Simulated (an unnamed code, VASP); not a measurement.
**InRu3: VASP beside the unnamed code**

INCAR

```
SYSTEM = InRu3
ALGO = Normal
EDIFF = 1E-6
EDIFFG = -0.04
ENCUT = 600
GGA = PE
IBRION = 2
ISIF = 3
ISMEAR = 0
LASPH = .True.
LCHARG = .False.
LREAL = .False.
LWAVE = .False.
NELM = 80
NSW = 90
PREC = Accurate
SIGMA = 0.1
```

File KPOINTS:

```
k-points
0
Gamma
  3 3 3
  0 0 0
```

The input POSCAR:

```
InRu3
1.0
    3.3352251000      1.9255931100      4.0816825200
   -3.3352251000      1.9255931100      4.0816825200
    0.0000000000     -3.8511862200      4.0816825200
In Ru
2 6
Direct
    0.0000000000      0.0000000000      0.0000000000
    0.5000000000      0.5000000000      0.5000000000
    0.6515759800      0.8484240200      0.2500000000
    0.2500000000      0.6515759800      0.8484240200
    0.8484240200      0.2500000000      0.6515759800
    0.3484240200      0.1515759800      0.7500000000
    0.7500000000      0.3484240200      0.1515759800
    0.1515759800      0.7500000000      0.3484240200
```

Input for the unnamed code:

```yaml
crystal:
  lattice:
    - [3.3352251, 1.92559311, 4.08168252]
    - [-3.3352251, 1.92559311, 4.08168252]
    - [0.0, -3.85118622, 4.08168252]
  atoms:
    - { symbol: In, position: [0.0, 0.0, 0.0] }
    - { symbol: In, position: [0.5, 0.5, 0.5] }
    - { symbol: Ru, position: [0.65157598, 0.84842402, 0.25] }
    - { symbol: Ru, position: [0.25, 0.65157598, 0.84842402] }
    - { symbol: Ru, position: [0.84842402, 0.25, 0.65157598] }
    - { symbol: Ru, position: [0.34842402, 0.15157598, 0.75] }
    - { symbol: Ru, position: [0.75, 0.34842402, 0.15157598] }
    - { symbol: Ru, position: [0.15157598, 0.75, 0.34842402] }
basis:
  ecutwfc: 420
kpoints:
  mp_grid: { grid: [3, 3, 3] }
hamiltonian:
  xc: pbe
scf:
  occupations: { method: gaussian, width: 0.1 }
  lower_state_search: "off"
output:
  forces: true
  stress: true
  eigenvalues: true
relax:
  adjacent_minimum: "off"
  f_tol: 0.04
  max_steps: 70
  cell: { stress_tol: 0.4 }
```

Alike in both runs: task relaxation of cell and atoms; functional PBE; k mesh 3 × 3 × 3; occupations gaussian, width 0.1 eV; no spin polarisation.

|  | VASP | unnamed code |
| --- | --- | --- |
| version | VASP 6.6.1 | unnamed code |
| potentials or method | VASP PAW PBE potentials, release 64 (In_d, Ru_pv) | scalar-relativistic, plane waves, PAW |
| plane-wave cutoff (eV) | 600 | 420 |
| valence electrons in the cell | 110 | 122 |

|  | VASP | unnamed code | unnamed code less VASP |
| --- | --- | --- | --- |
| gap on the k mesh at the Fermi level, each at its own relaxed structure (eV) | 0.02 | 0.03 | +0.002 |
| relaxed volume (Å³/atom) | 15.86 | 15.86 | +0.006 |
| relaxed length of the cell vector where the two differ most in proportion (Å) | 5.045 | 5.046 | +0.0008 |

VASP's potentials hold 110 valence electrons a cell and the unnamed code's 122, so a difference there can come from the potentials and not from the codes.

Noted on VASP's run: the volume moved by over 15 %.

Wall times: PBE cell relaxation in the unnamed code, 79 s on one thread of Arm Neoverse V1. The times give a sense of scale, and aren't a controlled comparison. The hosts were shared, so the times are rough. The unnamed code was a development build.
